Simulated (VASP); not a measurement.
# CrSeO in VASP: further runs

The runs below take CrSeO through single point, with PBE, r2SCAN.

All numbers are computed with VASP 6.6.1; they aren't measurements. Logs are shortened: lines on timing, memory, paths and dates and some standing lists are left out, and cuts for length are marked.

## (1) The cell of the first run

The cell holds a slab with vacuum, 3 atoms: a = 2.932 Å, b = 2.932 Å, c = 29.638 Å, α = 90.00°, β = 90.00°, γ = 120.00°.

## (2) Single point, PBE

INCAR

```
ALGO = Normal
DIPOL = 0.5 0.5 0.304
EDIFF = 1E-6
ENCUT = 520
GGA = PE
IDIPOL = 3
ISIF = 2
ISMEAR = -1
LASPH = True
LCHARG = True
LDIPOL = True
LELF = True
LREAL = False
LVACPOTAV = True
LVHAR = True
LWAVE = False
NBANDS = 19
NELM = 60
PREC = Accurate
SIGMA = 0.02
```

KPOINTS

```
k-points
0
Gamma
  12 12 1
```

POSCAR

```
CrSeO
1.0
    2.9320193331      0.0000000000      0.0000000000
   -1.4660096666      2.5392032269      0.0000000000
    0.0000000000      0.0000000000     29.6375219608
Cr O Se
1 1 1
Direct
    0.3333333333      0.6666666667      0.3120832797
    0.6666666667      0.3333333333      0.3451029179
    0.6666666667      0.3333333333      0.2538211409
```

Potentials or basis: VASP PAW PBE potentials, release 64 (Cr_pv, O, Se).

On the command line:

```console
cat potpaw_PBE.64/Cr_pv/POTCAR potpaw_PBE.64/O/POTCAR potpaw_PBE.64/Se/POTCAR > POTCAR
mpirun -np 1 vasp_std > vasp.out
```

OUTCAR:

```text
EDIFF = 1E-6
   ENCUT = 520
   GGA = PE
   ISIF = 2
   ISMEAR = -1
   LASPH = True
   LREAL = False
   NELM = 60
   PREC = Accurate

 ion  position               nearest neighbor table
   1  0.333  0.667  0.312-   2 1.96   2 1.96   2 1.96   3 2.42   3 2.42   3 2.42
   2  0.667  0.333  0.345-   1 1.96   1 1.96   1 1.96
   3  0.667  0.333  0.254-   1 2.42   1 2.42   1 2.42

  LATTYP: Found a hexagonal cell.
 ALAT       =     2.9320193331
 C/A-ratio  =    10.1082286962

  Lattice vectors:

 A1 = (   2.9320193331,   0.0000000000,   0.0000000000)
 A2 = (  -1.4660096666,   2.5392032269,   0.0000000000)
 A3 = (   0.0000000000,   0.0000000000,  29.6375219608)

Analysis of symmetry for initial positions (statically):
=====================================================================
 Subroutine PRICEL returns:
 Original cell was already a primitive cell.

 Routine SETGRP: Setting up the symmetry group for a
 hexagonal supercell.

 Subroutine GETGRP returns: Found  6 space group operations
 (whereof  6 operations were pure point group operations)
 out of a pool of 24 trial point group operations.

The static configuration has the point symmetry C_3v.

Analysis of symmetry for dynamics (positions and initial velocities):
=====================================================================
 Subroutine PRICEL returns:
 Original cell was already a primitive cell.

 Routine SETGRP: Setting up the symmetry group for a
 hexagonal supercell.

 Subroutine GETGRP returns: Found  6 space group operations
 (whereof  6 operations were pure point group operations)
 out of a pool of 24 trial point group operations.

The dynamic configuration has the point symmetry C_3v.

 Subroutine INISYM returns: Found  6 space group operations
 (whereof  6 operations are pure point group operations),
 and found     1 'primitive' translations

----------------------------------------------------------------------------------------

                                     Primitive cell

  volume of cell :     220.6511

  direct lattice vectors                    reciprocal lattice vectors
     2.932019333  0.000000000  0.000000000     0.341061871  0.196912163  0.000000000
    -1.466009667  2.539203227  0.000000000     0.000000000  0.393824326  0.000000000
     0.000000000  0.000000000 29.637521961     0.000000000  0.000000000  0.033741013

  length of vectors
     2.932019333  2.932019333 29.637521961     0.393824326  0.393824326  0.033741013

[... 78 lines left out ...]
   EDIFFG = 0.1E-04   stopping-criterion for IOM
   NSW    =      0    number of steps for IOM
   IBRION =     -1    ionic relax: 0-MD 1-quasi-New 2-CG
   NFREE  =      0    steps in history (QN), initial steepest desc. (CG)
   ISIF   =      2    stress and relaxation
   ISYM   =      2    0-nonsym 1-usesym 2-fastsym
   POTIM  = 0.5000    time-step for ionic-motion
   TEBEG  =    0.0;   TEEND  =   0.0 temperature during run
   PSTRESS=    0.0 pullay stress
   NELECT =      24.0000    total number of electrons
   NUPDOWN=      -1.0000    fix difference up-down
   EMIN   =  10.00;   EMAX   =-10.00  energy-range for DOS
   EFERMI =   0.00;   METHOD = LEGACY
   ISMEAR =    -1;   SIGMA  =   0.02  broadening in eV -4-tet -1-fermi 0-gaus
   EFERMI_NEDOS =   21; number of points for ismear=-14 and -15
   IALGO  =     38    algorithm
   IMIX   =      4    mixing-type and parameters
     AMIX     =   0.40;   BMIX     =  1.00
     AMIX_MAG =   1.60;   BMIX_MAG =  1.00
  volume/ion in A,a.u.               =      73.55       496.34
  Fermi-wavevector in a.u.,A,eV,Ry     =   0.781466  1.476756  8.308921  0.610688
  Thomas-Fermi vector in A             =   1.884989
   LORBIT       =      0    0 simple, 1 ext, 2 COOP (PROOUT), +10 PAW based schemes
   GGA     = PE    functional components
   LHFCALC =     F    Hartree Fock is set to
   AEXX    =    0.0000 exact exchange contribution
   IVDW    =     0    specifies the selected vdW correction
   LEPSILON=     F    determine dielectric tensor
   LRPA    =     F    only Hartree local field effects (RPA)
 non-spin polarized calculation
  energy-cutoff  :      520.00
  volume of cell :      220.65
 maximum number of plane-waves:      6063
 NGX is ok and might be reduce to    24
   NGX = 11   NGY = 11   NGZ =111

 number of electron      24.0000000 magnetization

 dipolmoment           0.000000      0.000000      0.106277 electrons x Angstroem

 Free energy of the ion-electron system (eV)
  ---------------------------------------------------
  ext. energy  EPLUGINS =         0.00000000
  ---------------------------------------------------
  free energy    TOTEN  =       -20.68157161 eV

  energy without entropy =      -20.67885143  energy(sigma->0) =      -20.68021152

 E-fermi :  -3.0454     XC(G=0):  -2.4447

 val. band max:       -3.1211074081   @ k =   0.3333   0.3333   0.0000
 cond. band min:      -3.0370648458   @ k =   0.3333   0.2500   0.0000
 fundamental gap:      0.0840425623
 Fermi energy:        -3.0454361764

 k-point     1 :       0.0000    0.0000    0.0000
  band No.  band energies     occupation
      1     -47.1356      2.00000
      2     -46.9667      2.00000
      3     -46.9667      2.00000
      4     -22.3188      2.00000
      5     -19.3445      2.00000
      6      -9.7943      2.00000
[... 395 lines left out ...]
      6      -9.4684      2.00000
[... 11 lines left out ...]
     18       3.5172      0.00000
     19       3.9418      0.00000

------------------------ aborting loop because EDIFF is reached ----------------------------------------

  FORCE on cell =-STRESS in cart. coord.  units (eV):
  Direction    XX          YY          ZZ          XY          YZ          ZX
  --------------------------------------------------------------------------------------
  -------------------------------------------------------------------------------------
  Total        0.1056182      0.1056182      0.0894383     -0.0000000      0.0000000      0.0000000
  in kB        0.7669079      0.7669079      0.6494236     -0.0000000      0.0000000      0.0000000
  external PRESSURE =       0.7277464 kB  Pullay stress =       0.0000000 kB

 VOLUME and BASIS-vectors are now :
 -----------------------------------------------------------------------------
  energy-cutoff  :      520.00
  volume of cell :      220.65
      direct lattice vectors                 reciprocal lattice vectors
     2.932019333  0.000000000  0.000000000     0.341061871  0.196912163  0.000000000
    -1.466009667  2.539203227  0.000000000     0.000000000  0.393824326  0.000000000
     0.000000000  0.000000000 29.637521961     0.000000000  0.000000000  0.033741013

 POSITION                                       TOTAL-FORCE (eV/Angst)
 -----------------------------------------------------------------------------------
     -0.00000      1.69280      9.24938         0.000000      0.000000     -0.012506
      1.46601      0.84640     10.22800        -0.000000     -0.000000      0.050959
      1.46601      0.84640      7.52263        -0.000000      0.000000     -0.038453
 -----------------------------------------------------------------------------------
    total drift:                                0.000000      0.000000      0.000700

  FREE ENERGIE OF THE ION-ELECTRON SYSTEM (eV)
  ---------------------------------------------------
  free  energy   TOTEN  =       -20.6815716062 eV

  energy  without entropy=      -20.6788514274  energy(sigma->0) =      -20.68021152

 vacuum level on the upper side and lower side of the slab         3.484         0.901
```

OSZICAR:

```text
N       E                     dE             d eps       ncg     rms          rms(c)
DAV:   1     0.184668898581E+03    0.18467E+03   -0.11544E+04   890   0.966E+02
DAV:   2    -0.305211258118E+01   -0.18772E+03   -0.18287E+03   950   0.254E+02
DAV:   3    -0.254474676186E+02   -0.22395E+02   -0.22229E+02   888   0.866E+01
[... 18 lines left out ...]
DAV:  22    -0.206815607574E+02   -0.40383E-05   -0.10938E-07   569   0.173E-03    0.125E-03
DAV:  23    -0.206815669620E+02   -0.62046E-05   -0.32175E-07   588   0.401E-03    0.487E-04
DAV:  24    -0.206815686698E+02   -0.17078E-05   -0.50791E-08   500   0.147E-03    0.365E-04
DAV:  25    -0.206815707422E+02   -0.20723E-05   -0.63208E-08   528   0.955E-04    0.288E-04
DAV:  26    -0.206815716062E+02   -0.86406E-06   -0.22211E-08   479   0.715E-04
   1 F= -.20681572E+02 E0= -.20680212E+02  d E =-.272018E-02
```

stdout:

```text
POSCAR found type information on POSCAR CrO Se
 POSCAR found :  3 types and       3 ions
 scaLAPACK will be used
 LDA part: xc-table for (Slater+PW92), standard interpolation
 POSCAR, INCAR and KPOINTS ok, starting setup
 FFT: planning ... GRIDC
 FFT: planning ... GRID_SOFT
 FFT: planning ... GRID
 WAVECAR not read
 entering main loop
 -----------------------------------------------------------------------------
|                                                                             |
|           W    W    AA    RRRRR   N    N  II  N    N   GGGG   !!!           |
|           W    W   A  A   R    R  NN   N  II  NN   N  G    G  !!!           |
|           W    W  A    A  R    R  N N  N  II  N N  N  G       !!!           |
|           W WW W  AAAAAA  RRRRR   N  N N  II  N  N N  G  GGG   !            |
|           WW  WW  A    A  R   R   N   NN  II  N   NN  G    G                |
|           W    W  A    A  R    R  N    N  II  N    N   GGGG   !!!           |
|                                                                             |
|     Did not find any points to average over, which means that no vacuum     |
|     field-free region was found. Please increase the size of  your cell     |
|     in the dimension of the dipole correction to obtain accurate            |
|     workfunction values.                                                    |
|                                                                             |
 -----------------------------------------------------------------------------
```

Wall time 82 s (1 thread of Intel Xeon 6975P-C (Granite Rapids), shared host); peak memory 0.4 GiB.

What came out:

| Property | Result |
| --- | --- |
| Free energy | -20.6816 eV |
| Largest force | 0.051 eV/Å |
| Band gap on the k mesh | zero (bands 12 and 13 overlap by 0.32 eV) |

Forces on the atoms (eV/Å):
```
Cr   0.000  0.000 -0.013
O    0.000  0.000  0.051
Se   0.000  0.000 -0.038
```

Caveat: the run has no spin polarisation; semilocal functionals often make such compounds metallic where correlation or magnetic order opens a gap, which also shifts bond lengths. Spin polarisation is off, so any magnetic state and its effect on volume and gap are missing.

## (3) Single point, r2SCAN

This run uses another cell than the first one.

POSCAR

```
CrSeO
1.0
    2.9179466030      0.0000000000      0.0000000000
   -1.4589733015      2.5270158851      0.0000000000
    0.0000000000      0.0000000000     29.6375219608
Cr O Se
1 1 1
Direct
    0.3333333333      0.6666666667      0.3118933579
    0.6666666667      0.3333333333      0.3447368702
    0.6666666667      0.3333333333      0.2543771104
```

INCAR.step1

```
SYSTEM = CrSeO
ALGO = Normal ; DIPOL = 0.5 0.5 0.304
EDIFF = 1E-4 ; ENCUT = 520
GGA = PE ; IDIPOL = 3
ISMEAR = -1 ; LASPH = .TRUE.
LCHARG = .FALSE. ; LDIPOL = .TRUE.
LREAL = .FALSE. ; LWAVE = .TRUE.
NBANDS = 19 ; NELM = 100
PREC = Accurate ; SIGMA = 0.02
```

INCAR.step2

```
SYSTEM = CrSeO
ALGO = Normal ; DIPOL = 0.5 0.5 0.304
EDIFF = 1E-6 ; ENCUT = 520
IDIPOL = 3 ; ISIF = 2
ISMEAR = -1 ; ISTART = 1
LASPH = .TRUE. ; LCHARG = .FALSE.
LDIPOL = .TRUE. ; LMIXTAU = .TRUE.
LREAL = .FALSE. ; LWAVE = .FALSE.
METAGGA = R2SCAN ; NBANDS = 19
NELM = 100 ; PREC = Accurate
SIGMA = 0.02
```

KPOINTS

```
k-points
0
G
  12 12 1
  0 0 0
```

Potentials or basis: VASP PAW PBE potentials, release 64 (Cr_pv, O, Se).

On the command line:

```console
cat potpaw_PBE.64/Cr_pv/POTCAR potpaw_PBE.64/O/POTCAR potpaw_PBE.64/Se/POTCAR > POTCAR
cp INCAR.step1 INCAR
mpirun -np 1 vasp_std > vasp.out
cp INCAR.step2 INCAR
mpirun -np 1 vasp_std > vasp.out
```

It took 4.8 min on 1 thread of Intel Xeon 6975P-C (Granite Rapids), shared host; peak memory 0.43 GiB.

The run converged. Its results:

```yaml
Free_energy: -37.8424 eV
Largest_force: 0.074 eV/Å
Band_gap_on_the_k_mesh: zero (bands 12 and 13 overlap by 0.32 eV)
```

Forces in eV/Å, atoms in the order of the input:
```
Cr   0.000  0.000 -0.025
O    0.000  0.000  0.074
Se   0.000  0.000 -0.048
```

Levels at points of the mesh, in eV from the Fermi level:
| k point | band 10 | band 11 | band 12 | band 13 | band 14 | band 15 |
| --- | --- | --- | --- | --- | --- | --- |
| (0.00, 0.00, 0.00) | -1.53 | -1.53 | 0.23 | 1.71 | 1.71 | 2.20 |
| (0.50, 0.00, 0.00) | -3.04 | -1.93 | -0.93 | 0.29 | 0.57 | 1.80 |

Caveat: the PAW data sets were made with another functional, which shifts forces and pressure a little; the run has no spin polarisation; semilocal functionals often make such compounds metallic where correlation or magnetic order opens a gap, which also shifts bond lengths.

(Part 1 of 2 ends here.)
